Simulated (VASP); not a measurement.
# PaGe (Fm-3m) in VASP: a series of runs

PaGe is run at these levels: PBEsol; tasks: single point.

Program: VASP 6.6.1. These are calculated values, not measurements. Logs are shortened: lines on timing, memory, paths and dates and some standing lists are left out, and cuts for length are marked.

### Step 1. The cell of the first run

Symmetry: Fm-3m, No. 225, cubic system. Conventional cell: a = 6.279 Å, b = 6.279 Å, c = 6.279 Å, α = 90.00°, β = 90.00°, γ = 90.00°. Pa (site symmetry m-3m) has 6 Ge at 3.14 Å within 4.1 Å. Ge (site symmetry m-3m) has 6 Pa at 3.14 Å within 4.1 Å.

### Step 2. Single point, PBEsol, collinear spin

The input, INCAR:

```
SYSTEM = PaGe
PREC = Accurate
ENCUT = 520
EDIFF = 1E-6
ISMEAR = 0
SIGMA = 0.05
LREAL = .False.
LASPH = .True.
NELM = 150
ALGO = Normal
ISIF = 2
LWAVE = .False.
LCHARG = .True.
ISPIN = 2
MAGMOM = 2 0
LORBIT = 11
LMAXMIX = 6
GGA = PS
LELF = .True.
LVHAR = .True.
NBANDS = 24
```

The input, KPOINTS:

```
regular mesh
0
Gamma
  6 6 6
  0 0 0
```

The input, POSCAR:

```
PaGe
1.0
    0.0000000000      3.1393818681      3.1393818681
    3.1393818681      0.0000000000      3.1393818681
    3.1393818681      3.1393818681      0.0000000000
Pa Ge
1 1
Direct
    0.5000000000      0.5000000000      0.5000000000
    0.0000000000      0.0000000000      0.0000000000
```

Potentials or basis: VASP PAW PBE potentials, release 64 (Pa, Ge_d).

Command:

```bash
$ cat potpaw_PBE.64/Pa/POTCAR potpaw_PBE.64/Ge_d/POTCAR > POTCAR
$ mpirun -np 1 vasp_std > vasp.out
```

OUTCAR:

```text
SYSTEM = PaGe
   PREC = Accurate
   ENCUT = 520
   EDIFF = 1E-6
   ISMEAR = 0
   LREAL = .False.
   LASPH = .True.
   NELM = 150
   ISIF = 2
   ISPIN = 2
   LORBIT = 11
   GGA = PS

 ion  position               nearest neighbor table
   1  0.500  0.500  0.500-   2 3.14   2 3.14   2 3.14   2 3.14   2 3.14   2 3.14
   2  0.000  0.000  0.000-   1 3.14   1 3.14   1 3.14   1 3.14   1 3.14   1 3.14

  LATTYP: Found a face centered cubic cell.
 ALAT       =     6.2787637362

  Lattice vectors:

 A1 = (   0.0000000000,   3.1393818681,   3.1393818681)
 A2 = (   3.1393818681,   0.0000000000,   3.1393818681)
 A3 = (   3.1393818681,   3.1393818681,   0.0000000000)

Analysis of symmetry for initial positions (statically):
=====================================================================
 Subroutine PRICEL returns:
 Original cell was already a primitive cell.

 Routine SETGRP: Setting up the symmetry group for a
 face centered cubic supercell.

 Subroutine GETGRP returns: Found 48 space group operations
 (whereof 48 operations were pure point group operations)
 out of a pool of 48 trial point group operations.

The static configuration has the point symmetry O_h .

Analysis of symmetry for dynamics (positions and initial velocities):
=====================================================================
 Subroutine PRICEL returns:
 Original cell was already a primitive cell.

 Routine SETGRP: Setting up the symmetry group for a
 face centered cubic supercell.

 Subroutine GETGRP returns: Found 48 space group operations
 (whereof 48 operations were pure point group operations)
 out of a pool of 48 trial point group operations.

The dynamic configuration has the point symmetry O_h .

Analysis of structural, dynamic, and magnetic symmetry:
=====================================================================
 Subroutine PRICEL returns:
 Original cell was already a primitive cell.

 Routine SETGRP: Setting up the symmetry group for a
 face centered cubic supercell.

 Subroutine GETGRP returns: Found 48 space group operations
 (whereof 48 operations were pure point group operations)
 out of a pool of 48 trial point group operations.

The overall configuration has the point symmetry O_h .

 Subroutine INISYM returns: Found 48 space group operations
 (whereof 48 operations are pure point group operations),
[... 107 lines left out ...]
     AMIX_MAG =   1.60;   BMIX_MAG =  1.00
  volume/ion in A,a.u.               =      30.94       208.80
  Fermi-wavevector in a.u.,A,eV,Ry     =   1.241677  2.346429 20.976940  1.541762
  Thomas-Fermi vector in A             =   2.376064
   LORBIT       =     11    0 simple, 1 ext, 2 COOP (PROOUT), +10 PAW based schemes
   GGA     = PS    functional components
   LHFCALC =     F    Hartree Fock is set to
   AEXX    =    0.0000 exact exchange contribution
   IVDW    =     0    specifies the selected vdW correction
   LEPSILON=     F    determine dielectric tensor
   LRPA    =     F    only Hartree local field effects (RPA)
 spin polarized calculation
 Gauss-broadening in eV      SIGMA  =   0.05
  energy-cutoff  :      520.00
  volume of cell :       61.88
 maximum number of plane-waves:      1687
 NGX is ok and might be reduce to    36
   NGX = 17   NGY = 17   NGZ = 17

 number of electron      26.9999989 magnetization       0.4009093

 Free energy of the ion-electron system (eV)
  ---------------------------------------------------
  ext. energy  EPLUGINS =         0.00000000
  ---------------------------------------------------
  free energy    TOTEN  =       -15.10121145 eV

  energy without entropy =      -15.09572947  energy(sigma->0) =      -15.09847046

 E-fermi :   6.1158     XC(G=0): -10.1854

 val. band max:        6.1115521186   @ k =  -0.3333   0.3333   0.0000
 cond. band min:       6.1354046003   @ k =  -0.3333   0.5000   0.1667
 fundamental gap:      0.0238524817
 Fermi energy:         6.1158463098

 spin component 1

 k-point     1 :       0.0000    0.0000    0.0000
  band No.  band energies     occupation
      1     -36.7157      1.00000
      2     -17.2649      1.00000
      3     -17.2649      1.00000
      4     -17.2424      1.00000
      5     -17.2424      1.00000
      6     -17.2424      1.00000
[... 421 lines left out ...]
     23       9.7163      0.00000
     24      10.0618      0.00000
 Fermi energy:         6.1158463098

 spin component 2

 k-point     1 :       0.0000    0.0000    0.0000
  band No.  band energies     occupation
      1     -36.5112      1.00000
      2     -17.2679      1.00000
      3     -17.2679      1.00000
      4     -17.2450      1.00000
      5     -17.2450      1.00000
      6     -17.2450      1.00000
[... 421 lines left out ...]
     23       9.8293      0.00000
     24      10.2003      0.00000

------------------------ aborting loop because EDIFF is reached ----------------------------------------

  FORCE on cell =-STRESS in cart. coord.  units (eV):
  Direction    XX          YY          ZZ          XY          YZ          ZX
  --------------------------------------------------------------------------------------
  -------------------------------------------------------------------------------------
  Total       -6.3946135     -6.3946135     -6.3946135     -0.0000000      0.0000000      0.0000000
  in kB     -165.5626810   -165.5626810   -165.5626810     -0.0000000      0.0000000      0.0000000
  external PRESSURE =    -165.5626810 kB  Pullay stress =       0.0000000 kB

 VOLUME and BASIS-vectors are now :
 -----------------------------------------------------------------------------
  energy-cutoff  :      520.00
  volume of cell :       61.88
      direct lattice vectors                 reciprocal lattice vectors
     0.000000000  3.139381868  3.139381868    -0.159267022  0.159267022  0.159267022
     3.139381868  0.000000000  3.139381868     0.159267022 -0.159267022  0.159267022
     3.139381868  3.139381868  0.000000000     0.159267022  0.159267022 -0.159267022

 POSITION                                       TOTAL-FORCE (eV/Angst)
 -----------------------------------------------------------------------------------
      3.13938      3.13938      3.13938        -0.000000     -0.000000     -0.000000
      0.00000      0.00000      0.00000         0.000000      0.000000      0.000000
 -----------------------------------------------------------------------------------
    total drift:                                0.000000      0.000000      0.000000

  FREE ENERGIE OF THE ION-ELECTRON SYSTEM (eV)
  ---------------------------------------------------
  free  energy   TOTEN  =       -15.1012114473 eV

  energy  without entropy=      -15.0957294734  energy(sigma->0) =      -15.09847046

 total charge

# of ion       s       p       d       f       tot
--------------------------------------------------
    1        2.136   5.859   1.018   1.195  10.208
    2        1.141   1.215   9.975   0.000  12.331
--------------------------------------------------
tot          3.276   7.074  10.994   1.195  22.538

 magnetization (x)

# of ion       s       p       d       f       tot
--------------------------------------------------
    1        0.004   0.004   0.021   0.331   0.360
    2       -0.003  -0.014   0.002   0.000  -0.014
--------------------------------------------------
tot          0.001  -0.010   0.023   0.331   0.346
```

OSZICAR:

```text
N       E                     dE             d eps       ncg     rms          rms(c)
DAV:   1     0.241623995855E+03    0.24162E+03   -0.11973E+04  1712   0.199E+03
DAV:   2     0.266708243344E+02   -0.21495E+03   -0.20092E+03  1592   0.479E+02
DAV:   3    -0.116244362493E+02   -0.38295E+02   -0.37263E+02  1888   0.134E+02
DAV:   4    -0.151325351181E+02   -0.35081E+01   -0.34950E+01  2816   0.391E+01
DAV:   5    -0.151680628993E+02   -0.35528E-01   -0.35518E-01  1840   0.360E+00    0.269E+01
DAV:   6    -0.151566390325E+02    0.11424E-01   -0.10504E+00  2472   0.592E+00    0.157E+01
DAV:   7    -0.152188020047E+02   -0.62163E-01   -0.74124E-01  2056   0.826E+00    0.856E+00
DAV:   8    -0.150996922198E+02    0.11911E+00   -0.30272E-01  2040   0.368E+00    0.830E-01
DAV:   9    -0.151025211849E+02   -0.28290E-02   -0.30162E-02  2048   0.954E-01    0.811E-01
DAV:  10    -0.151012789995E+02    0.12422E-02   -0.25880E-03  2488   0.305E-01    0.333E-01
DAV:  11    -0.151012262577E+02    0.52742E-04   -0.34500E-04  2440   0.119E-01    0.100E-01
DAV:  12    -0.151012124668E+02    0.13791E-04   -0.62524E-05  2352   0.558E-02    0.459E-02
DAV:  13    -0.151012105951E+02    0.18716E-05   -0.16362E-05  2360   0.311E-02    0.291E-02
DAV:  14    -0.151012114473E+02   -0.85218E-06   -0.15923E-06  1592   0.875E-03
   1 F= -.15101211E+02 E0= -.15098470E+02  d E =-.548197E-02  mag=     0.4004
```

Wall time 51 s (1 thread of Intel Xeon Platinum 8375C at 2.90GHz (Ice Lake), shared host); peak memory 0.26 GiB.

Results:

| Property | Result |
| --- | --- |
| Free energy | -15.1012 eV |
| Pressure | -16.6 GPa |
| Net moment | 0.40 μB per cell |
| Site moments | Pa +0.36; Ge -0.01 μB |
| Valence electrons inside the program's atomic spheres | Pa 10.21; Ge 12.33 |

Caveat: the cell stands under tension; a moment this small can come from the mesh or the smearing; the PAW data sets were made with another functional, which shifts forces and pressure a little; spin-orbit coupling is left out, which moves the levels of the heavy elements.

### Step 3. Single point, PBEsol, collinear spin

This run uses another cell than the first one, of 24.12 Å³/atom.

Changes to INCAR since step 2:

```diff
@@ -12,5 +12,5 @@
 LWAVE = .False.
-LCHARG = .True.
+LCHARG = .False.
 ISPIN = 2
-MAGMOM = 2 0
+MAGMOM = 0.05 0
 LORBIT = 11
@@ -18,4 +18,2 @@
 GGA = PS
-LELF = .True.
-LVHAR = .True.
 NBANDS = 24
```

The input, KPOINTS:

```
regular mesh
0
Gamma
  10 10 10
  0 0 0
```

The input, POSCAR:

```
PaGe
1.0
    0.0000000000      2.8893205160      2.8893205160
    2.8893205160      0.0000000000      2.8893205160
    2.8893205160      2.8893205160      0.0000000000
Pa Ge
1 1
Direct
    0.5000000000      0.5000000000      0.5000000000
    0.0000000000      0.0000000000      0.0000000000
```

Potentials or basis: VASP PAW PBE potentials, release 64 (Pa, Ge_d).

Command:

```bash
$ cat potpaw_PBE.64/Pa/POTCAR potpaw_PBE.64/Ge_d/POTCAR > POTCAR
$ mpirun -np 1 vasp_std > vasp.out
```

It took 96 s on 1 thread of Intel Xeon Platinum 8375C at 2.90GHz (Ice Lake), shared host; peak memory 0.26 GiB.

Results (log left out):

```
Free energy                                           : -15.9992 eV
Pressure                                              : -0.3 GPa
Net moment                                            : 0.00 μB per cell
Valence electrons inside the program's atomic spheres : Pa 10.54; Ge 12.57
```

Levels at points of the mesh, in eV from the Fermi level:
Spin up:
```csv
k point,band 12,band 13,band 14,band 15,band 16,band 17
"(0.00, 0.00, 0.00)",-0.70,-0.70,0.24,0.70,0.70,0.70
"(0.50, 0.00, 0.00)",-2.05,-2.05,0.32,0.51,0.51,0.97
"(0.50, 0.50, 0.00)",-0.56,-0.50,-0.50,0.63,0.79,0.84
```
Spin down:
```
           k point  band 11  band 12  band 13  band 14  band 15  band 16  band 17  band 18
(0.00, 0.00, 0.00)    -0.70    -0.70    -0.70     0.24     0.70     0.70     0.70     1.20
(0.50, 0.00, 0.00)    -4.32    -2.05    -2.05     0.32     0.51     0.51     0.97     0.97
(0.50, 0.50, 0.00)    -1.50    -0.56    -0.50    -0.50     0.63     0.79     0.84     0.84
```

Caveat: the PAW data sets were made with another functional, which shifts forces and pressure a little; spin-orbit coupling is left out, which moves the levels of the heavy elements.
